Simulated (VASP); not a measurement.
Write the native input for VASP 6.6.1 that does the following.

| Property | Result |
| --- | --- |
| Task | single point |
| Functional | PBE |
| Potentials or basis | VASP PAW PBE potentials, release 64 (Ni, Er, H) |
| Cutoff | 600 eV |
| k mesh | 7 × 7 × 7 |
| Occupations | fermi-dirac, width 0.0519 eV |
| Spin | no spin polarisation |
| Dipole correction | no |
| Further INCAR settings | ALGO = Normal; EDIFF = 1e-06; NBANDS = 26 |

The structure of ErNiH3 lies in POSCAR:

```
ErNiH3
1.0
    3.5316030800      0.0000000000      0.0000000000
    0.0000000000      3.5316030800      0.0000000000
    0.0000000000      0.0000000000      3.5316030800
Ni Er H
1 1 3
Direct
    0.0000000000      0.0000000000      0.0000000000
    0.5000000000      0.5000000000      0.5000000000
    0.5000000000      0.0000000000      0.0000000000
    0.0000000000      0.5000000000      0.0000000000
    0.0000000000      0.0000000000      0.5000000000
```

These files were run (other wordings do the same):

INCAR

```
SYSTEM = ErNiH3
PREC = Accurate ; ENCUT = 600
EDIFF = 1E-6 ; ISMEAR = -1
SIGMA = 0.0519 ; LREAL = .FALSE.
LASPH = .TRUE. ; NELM = 200
ALGO = Normal ; ISIF = 2
LWAVE = .FALSE. ; LCHARG = .FALSE.
GGA = PE ; NBANDS = 26
GGA_COMPAT = .FALSE. ; LMAXMIX = 6
```

KPOINTS

```
regular mesh
0
G
  7 7 7
  0 0 0
```

Potentials or basis: VASP PAW PBE potentials, release 64 (Ni, Er, H).

Launch:

```bash
$ cat potpaw_PBE.64/Ni/POTCAR potpaw_PBE.64/Er/POTCAR potpaw_PBE.64/H/POTCAR > POTCAR
$ mpirun -np 1 vasp_std > vasp.out
```

It gave:

```
Pressure               : 0.1 GPa
Band gap on the k mesh : zero (an odd number of electrons rules out a gap without spin polarisation)
```

Caveat: spin-orbit coupling is left out, which moves the levels of the heavy elements; an odd number of electrons without spin polarisation forces a metal; a magnetic or distorted state may lie lower; semilocal functionals describe open f shells poorly, which spoils levels, moments and volumes.

Run time: 2.4 min on 1 thread of Intel Xeon 8259CL, with other jobs on the host, peak memory 0.19 GiB.
